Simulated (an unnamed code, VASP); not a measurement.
# As in VASP and in the unnamed code

The input POSCAR:

```
As
1.0
    1.7950784285      1.0363890139      5.0542643309
   -1.7950784285      1.0363890139      5.0542643309
    0.0000000000     -2.0727780278      5.0542643309
As
2
Direct
    0.7883402482      0.7883402482      0.7883402482
    0.2116597518      0.2116597518      0.2116597518
```

Contents of INCAR.step1:

```
SYSTEM = As
PREC = Accurate
ENCUT = 520
ISMEAR = 1
SIGMA = 0.1
LREAL = .False.
LASPH = .True.
NELM = 60
NBANDS = 12
GGA = PE
ALGO = Normal
EDIFF = 1E-4
LWAVE = .True.
LCHARG = .False.
```

The input INCAR.step2:

```
SYSTEM = As
PREC = Accurate
ENCUT = 520
EDIFF = 1E-6
ISMEAR = 1
SIGMA = 0.1
LREAL = .False.
LASPH = .True.
NELM = 60
ALGO = Normal
ISIF = 2
LWAVE = .False.
LCHARG = .False.
METAGGA = R2SCAN
LMIXTAU = .True.
NBANDS = 12
ISTART = 1
```

File KPOINTS:

```
regular mesh
0
Gamma
  10 10 10
  0 0 0
```

Input for the unnamed code:

```yaml
crystal:
  lattice:
    - [1.7950784285, 1.0363890139, 5.0542643309]
    - [-1.7950784285, 1.0363890139, 5.0542643309]
    - [0.0, -2.0727780278, 5.0542643309]
  atoms:
    - { symbol: As, position: [0.7883402482, 0.7883402482, 0.7883402482] }
    - { symbol: As, position: [0.2116597518, 0.2116597518, 0.2116597518] }
hamiltonian:
  xc: r2scan
  pseudopotentials:
    kind: paw
    paw:
      As: "pseudopotentials/As.paw"
basis:
  ecutwfc: 500
  fft_grid_basis: typed
kpoints:
  mp_grid: { grid: [10, 10, 10], shift: [0, 0, 0] }
magnetization:
  spin_polarized: false
scf:
  occupations: { method: cold, width: 0.1 }
  lower_state_search: "off"
output:
  stress: true
```

Alike in both runs: task single point; functional r2SCAN; k mesh 10 × 10 × 10; no spin polarisation.

|  | VASP | unnamed code |
| --- | --- | --- |
| version | VASP 6.6.1 | unnamed code |
| potentials or method | VASP PAW PBE potentials, release 64 (As) | plane waves (500 eV) with PAW, scalar-relativistic |
| plane-wave cutoff (eV) | 520 | 500 |
| occupations | methfessel-paxton of order 1, width 0.1 eV | cold, width 0.1 eV |
| valence electrons in the cell | 10 | 30 |

|  | VASP | unnamed code | unnamed code less VASP |
| --- | --- | --- | --- |
| pressure (GPa) | 0.1 | 0.0 | -0.13 |
| traceless stress, the component that is largest in VASP (GPa) | 0.13 | 0.04 | -0.089 |

VASP's potentials were made for PBE, not for r2SCAN. VASP's potentials hold 10 valence electrons a cell and the unnamed code's 30, so a difference there can come from the potentials and not from the codes.

Cost of the runs:

|  | VASP | unnamed code |
| --- | --- | --- |
| wall time | not given | 8.6 s |
| run on | 1 core | 2 threads |
| processor | Intel Xeon 8259CL | Arm Neoverse V1 |
| launch command | `mpirun -np 1 vasp_std > vasp.out` | `dft run input.yaml --threads 2 --pin off --max-ram 5120MiB --backend cpu --events-out ev --progress --plain --runs-dir out` |

Each time is that of a single run on a shared host, so it is rough. A run may also have computed things that aren't shown. The unnamed code was a development build. These times show the scale of the cost.
